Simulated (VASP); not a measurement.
# MgO2 in VASP: relaxation of the atoms with PBE+D3(BJ)

Aim: the relaxation of the atoms of MgO2 with PBE+D3(BJ).

All numbers are computed with VASP 6.6.1; they aren't measurements. Logs are shortened: lines on timing, memory, paths and dates and some standing lists are left out, and cuts for length are marked.

### 1 The cell of the first run

The cell holds a slab with vacuum, 3 atoms: a = 3.295 Å, b = 3.295 Å, c = 15.500 Å, α = 90.00°, β = 90.00°, γ = 120.00°.

### 2 Relaxation of the atoms, PBE+D3(BJ), collinear spin

Input file INCAR:

```
SYSTEM = MgO2
ALGO = Normal
DIPOL = 0.5 0.5 0.289
EDIFF = 1E-7
EDIFFG = -0.025
ENCUT = 520
GGA = PE
GGA_COMPAT = .False.
IBRION = 2
IDIPOL = 3
ISIF = 2
ISMEAR = 0
ISPIN = 2
IVDW = 12
LASPH = .True.
LCHARG = .False.
LDIPOL = .True.
LORBIT = 11
LREAL = .False.
LWAVE = .False.
MAGMOM = 0 0 2
NELM = 200
NELMDL = -8
NELMIN = 4
NSW = 36
PREC = Accurate
SIGMA = 0.05
```

Input file KPOINTS:

```
k-points
0
Gamma
  9 9 1
  0 0 0
```

Input file POSCAR:

```
MgO2
1.0
    3.2945170974      0.0000000000      0.0000000000
   -1.6472585487      2.8531354995      0.0000000000
    0.0000000000      0.0000000000     15.5000000000
Mg O
1 2
Selective dynamics
Direct
    0.3333333333      0.6666666667      0.2580645161  F F F
    0.6666666667      0.3333333333      0.2580645161  F F F
    0.6666666667      1.3333333333      0.3507344677  F F T
```

Potentials or basis: VASP PAW PBE potentials, release 64 (Mg, O).

Launch:

```sh
$ cat potpaw_PBE.64/Mg/POTCAR potpaw_PBE.64/O/POTCAR > POTCAR
$ mpirun -np 1 vasp_std > vasp.out
```

OUTCAR:

```text
SYSTEM = MgO2
   EDIFF = 1E-7
   EDIFFG = -0.025
   ENCUT = 520
   GGA = PE
   IBRION = 2
   ISIF = 2
   ISMEAR = 0
   ISPIN = 2
   IVDW = 12
   LASPH = .True.
   LORBIT = 11
   LREAL = .False.
   NELM = 200
   NELMDL = -8
   NELMIN = 4
   NSW = 36
   PREC = Accurate
 IVDW          = 12

 ion  position               nearest neighbor table
   1  0.333  0.667  0.258-   2 1.90   2 1.90   2 1.90   3 2.38   3 2.38   3 2.38
   2  0.667  0.333  0.258-   3 1.44   1 1.90   1 1.90   1 1.90
   3  0.667  0.333  0.351-   2 1.44   1 2.38   1 2.38   1 2.38

  LATTYP: Found a hexagonal cell.
 ALAT       =     3.2945170974
 C/A-ratio  =     4.7047866324

  Lattice vectors:

 A1 = (   3.2945170974,   0.0000000000,   0.0000000000)
 A2 = (  -1.6472585487,   2.8531354995,   0.0000000000)
 A3 = (   0.0000000000,   0.0000000000,  15.5000000000)

Analysis of symmetry for initial positions (statically):
=====================================================================
 Subroutine PRICEL returns:
 Original cell was already a primitive cell.

 Routine SETGRP: Setting up the symmetry group for a
 hexagonal supercell.

 Subroutine GETGRP returns: Found  6 space group operations
 (whereof  6 operations were pure point group operations)
 out of a pool of 24 trial point group operations.

The static configuration has the point symmetry C_3v.

Analysis of symmetry for dynamics (positions and initial velocities):
=====================================================================
 Subroutine PRICEL returns:
 Original cell was already a primitive cell.

 Routine SETGRP: Setting up the symmetry group for a
 hexagonal supercell.

 Subroutine GETGRP returns: Found  6 space group operations
 (whereof  6 operations were pure point group operations)
 out of a pool of 24 trial point group operations.

The dynamic configuration has the point symmetry C_3v.

Analysis of constrained symmetry for selective dynamics:
=====================================================================
 Subroutine PRICEL returns:
 Original cell was already a primitive cell.

 Routine SETGRP: Setting up the symmetry group for a
 hexagonal supercell.

 Subroutine GETGRP returns: Found  6 space group operations
 (whereof  6 operations were pure point group operations)
 out of a pool of 24 trial point group operations.

The constrained configuration has the point symmetry C_3v.

Analysis of structural, dynamic, and magnetic symmetry:
=====================================================================
 Subroutine PRICEL returns:
 Original cell was already a primitive cell.

 Routine SETGRP: Setting up the symmetry group for a
 hexagonal supercell.

 Subroutine GETGRP returns: Found  6 space group operations
 (whereof  6 operations were pure point group operations)
 out of a pool of 24 trial point group operations.

The overall configuration has the point symmetry C_3v.

 Subroutine INISYM returns: Found  6 space group operations
 (whereof  6 operations are pure point group operations),
 and found     1 'primitive' translations

----------------------------------------------------------------------------------------

                                     Primitive cell

  volume of cell :     145.6954

  direct lattice vectors                    reciprocal lattice vectors
     3.294517097  0.000000000  0.000000000     0.303534621  0.175245795  0.000000000
    -1.647258549  2.853135500  0.000000000     0.000000000  0.350491591  0.000000000
     0.000000000  0.000000000 15.500000000     0.000000000  0.000000000  0.064516129

  length of vectors
     3.294517097  3.294517097 15.500000000     0.350491591  0.350491591  0.064516129

  position of ions in fractional coordinates (direct lattice)
     0.333333333  0.666666667  0.258064516
     0.666666667  0.333333333  0.258064516
     0.666666667  0.333333333  0.350734468

  ion indices of the primitive-cell ions
   primitive index   ion index
                 1           1
                 2           2
                 3           3

----------------------------------------------------------------------------------------

 KPOINTS: k-points

Automatic generation of k-mesh.
 Grid dimensions read from file:
 generate k-points for:    9    9    1

[... 48 lines left out ...]
   ENCUT  =  520.0 eV  38.22 Ry    6.18 a.u.   6.13  6.13 28.82*2*pi/ulx,y,z
   NELM   =    200;   NELMIN=  4; NELMDL= -8     # of ELM steps
   EDIFF  = 0.1E-06   stopping-criterion for ELM
   LREAL  =      F    real-space projection
   EDIFFG = -.3E-01   stopping-criterion for IOM
   NSW    =     36    number of steps for IOM
   IBRION =      2    ionic relax: 0-MD 1-quasi-New 2-CG
   NFREE  =      1    steps in history (QN), initial steepest desc. (CG)
   ISIF   =      2    stress and relaxation
   ISYM   =      2    0-nonsym 1-usesym 2-fastsym
   POTIM  = 0.5000    time-step for ionic-motion
   TEBEG  =    0.0;   TEEND  =   0.0 temperature during run
   PSTRESS=    0.0 pullay stress
   NELECT =      14.0000    total number of electrons
   NUPDOWN=      -1.0000    fix difference up-down
   EMIN   =  10.00;   EMAX   =-10.00  energy-range for DOS
   EFERMI =   0.00;   METHOD = LEGACY
   ISMEAR =     0;   SIGMA  =   0.05  broadening in eV -4-tet -1-fermi 0-gaus
   EFERMI_NEDOS =   21; number of points for ismear=-14 and -15
   IALGO  =     38    algorithm
   IMIX   =      4    mixing-type and parameters
     AMIX     =   0.40;   BMIX     =  1.00
     AMIX_MAG =   1.60;   BMIX_MAG =  1.00
  volume/ion in A,a.u.               =      48.57       327.73
  Fermi-wavevector in a.u.,A,eV,Ry     =   0.749840  1.416993  7.650022  0.562261
  Thomas-Fermi vector in A             =   1.846453
   LORBIT       =     11    0 simple, 1 ext, 2 COOP (PROOUT), +10 PAW based schemes
   GGA     = PE    functional components
   LHFCALC =     F    Hartree Fock is set to
   AEXX    =    0.0000 exact exchange contribution
   IVDW    =    12    specifies the selected vdW correction
   LEPSILON=     F    determine dielectric tensor
   LRPA    =     F    only Hartree local field effects (RPA)
 conjugate gradient relaxation of ions
 spin polarized calculation
 Gauss-broadening in eV      SIGMA  =   0.05
  energy-cutoff  :      520.00
  volume of cell :      145.70
 maximum number of plane-waves:      3960
 NGX is ok and might be reduce to    28
   NGX = 13   NGY = 13   NGZ = 57

--------------------------------------- Ionic step        1  -------------------------------------------

 number of electron      13.9999998 magnetization       0.0084821

 number of electron      13.9999998 magnetization      -0.0111532

 Free energy of the ion-electron system (eV)
  ---------------------------------------------------
  ext. energy  EPLUGINS =         0.00000000
  ---------------------------------------------------
  free energy    TOTEN  =       -13.85826332 eV

  energy without entropy =      -13.85671879  energy(sigma->0) =      -13.85749105

------------------------ aborting loop because EDIFF is reached ----------------------------------------

 Edisp (eV)   -0.24856

 E8    (eV) :    -0.0953
[... 73 lines left out ...]
--------------------------------------- Ionic step        3  -------------------------------------------

 number of electron      13.9999998 magnetization      -0.0427194

 dipolmoment           0.000000      0.000000      0.283392 electrons x Angstroem

 Free energy of the ion-electron system (eV)
  ---------------------------------------------------
  ext. energy  EPLUGINS =         0.00000000
  ---------------------------------------------------
  free energy    TOTEN  =       -13.91989737 eV

  energy without entropy =      -13.91753508  energy(sigma->0) =      -13.91871622

 E-fermi :  -3.0732     XC(G=0):  -3.2117

 val. band max:       -3.0915509532   @ k =   0.1111   0.0000   0.0000
 cond. band min:      -3.0591011867   @ k =   0.0000   0.0000   0.0000
 fundamental gap:      0.0324497665
 Fermi energy:        -3.0731811230

 spin component 1

 k-point     1 :       0.0000    0.0000    0.0000
  band No.  band energies     occupation
      1     -25.4130      1.00000
      2     -18.4917      1.00000
      3      -9.4969      1.00000
      4      -8.7232      1.00000
      5      -8.7232      1.00000
      6      -3.3580      1.00000
      7      -3.0591      0.34523
      8      -3.0591      0.34523
      9      -0.8710      0.00000
     10       0.4718      0.00000
     11       0.9798      0.00000
     12       2.8850      0.00000
[... 151 lines left out ...]
 k-point    12 :       0.3333    0.3333    0.0000
  band No.  band energies     occupation
      1     -25.0944      1.00000
      2     -18.1980      1.00000
      3      -9.8427      1.00000
      4      -9.8210      1.00000
      5      -9.0872      1.00000
      6      -4.0885      1.00000
      7      -4.0046      1.00000
      8       0.4178      0.00000
      9       1.5302      0.00000
     10       1.9043      0.00000
     11       4.0226      0.00000
     12       4.7627      0.00000
 Fermi energy:        -3.0731811230

 spin component 2

 k-point     1 :       0.0000    0.0000    0.0000
  band No.  band energies     occupation
      1     -25.4315      1.00000
      2     -18.5374      1.00000
      3      -9.5123      1.00000
      4      -8.7397      1.00000
      5      -8.7397      1.00000
      6      -3.3521      1.00000
      7      -3.1319      0.95168
      8      -3.1319      0.95168
      9      -0.8654      0.00000
     10       0.4587      0.00000
     11       0.9783      0.00000
     12       2.8883      0.00000
[... 153 lines left out ...]
      1     -25.1136      1.00000
      2     -18.2447      1.00000
      3      -9.8566      1.00000
      4      -9.8354      1.00000
      5      -9.1049      1.00000
      6      -4.1485      1.00000
      7      -4.0667      1.00000
      8       0.3952      0.00000
      9       1.5429      0.00000
     10       1.9130      0.00000
     11       4.0254      0.00000
     12       4.7676      0.00000

------------------------ aborting loop because EDIFF is reached ----------------------------------------

 vacuum level on the upper side and lower side of the slab       (xc-potential included)         2.433        -2.966

 Edisp (eV)   -0.24744

 E8    (eV) :    -0.0949

  FORCE on cell =-STRESS in cart. coord.  units (eV):
  Direction    XX          YY          ZZ          XY          YZ          ZX
  --------------------------------------------------------------------------------------
  -------------------------------------------------------------------------------------
  Total       1.97074     1.97074    -0.00387     0.00000    -0.00000     0.00000
  in kB      21.67174    21.67174    -0.04254     0.00000    -0.00000     0.00000
  external pressure =       14.43 kB  Pullay stress =        0.00 kB
[... 18 lines left out ...]
  FREE ENERGIE OF THE ION-ELECTRON SYSTEM (eV)
  ---------------------------------------------------
  free  energy   TOTEN  =       -14.1673380039 eV

  energy  without entropy=      -14.1649757104  energy(sigma->0) =      -14.16615686

 reached required accuracy - stopping structural energy minimisation

 vacuum level on the upper side and lower side of the slab         4.453        -1.125

 total charge

# of ion       s       p       d       tot
------------------------------------------
    1        0.148   0.182   0.078   0.409
    2        1.562   3.505   0.000   5.067
    3        1.613   3.205   0.000   4.818
--------------------------------------------------
tot          3.324   6.891   0.078  10.293

 magnetization (x)

# of ion       s       p       d       tot
------------------------------------------
    1        0.000   0.000  -0.000   0.000
    2        0.000  -0.004   0.000  -0.004
    3       -0.000  -0.035   0.000  -0.035
--------------------------------------------------
tot         -0.000  -0.039  -0.000  -0.039
```

Wall time 3.6 min (1 thread of AMD EPYC 9R45 (Zen 5), shared host); peak memory 0.35 GiB.

Results:

```
Free energy                                           : -14.1673 eV
Energy gained by relaxing                             : 20.2 meV/atom
Ionic steps                                           : 3
Net moment                                            : -0.04 μB per cell
Site moments                                          : Mg +0.00; O -0.00, -0.04 μB
Valence electrons inside the program's atomic spheres : Mg 0.41; O 5.07, 4.82
Dispersion energy per atom                            : -0.082 eV
```

Step by step:
```
step  energy change (eV)  largest force on free atoms (eV/Å)  pressure (GPa)
   1              0.0000                              1.8818            2.49
   2             -0.0551                              0.4780            1.16
   3             -0.0605                              0.0033            1.44
```

Final structure:
```cif
data_structure
_symmetry_space_group_name_H-M 'P 1'
_symmetry_Int_Tables_number 1
_cell_length_a 3.2945
_cell_length_b 3.2945
_cell_length_c 15.5000
_cell_angle_alpha 90.000
_cell_angle_beta 90.000
_cell_angle_gamma 120.000
_cell_volume 145.70
loop_
_atom_site_label
_atom_site_type_symbol
_atom_site_fract_x
_atom_site_fract_y
_atom_site_fract_z
_atom_site_occupancy
Mg1 Mg 0.33333 0.66667 0.25806 1
O1 O 0.66667 0.33333 0.25806 1
O2 O 0.66667 0.33333 0.35514 1
```

Levels at points of the mesh, in eV from the Fermi level:
Spin up:
```csv
k point,band 5,band 6,band 7,band 8,band 9,band 10
"(0.00, 0.00, 0.00)",-5.65,-0.28,0.01,0.01,2.20,3.54
```
Spin down:
```
           k point  band 4  band 5  band 6  band 7  band 8  band 9  band 10  band 11
(0.00, 0.00, 0.00)   -5.67   -5.67   -0.28   -0.06   -0.06    2.21     3.53     4.05
```
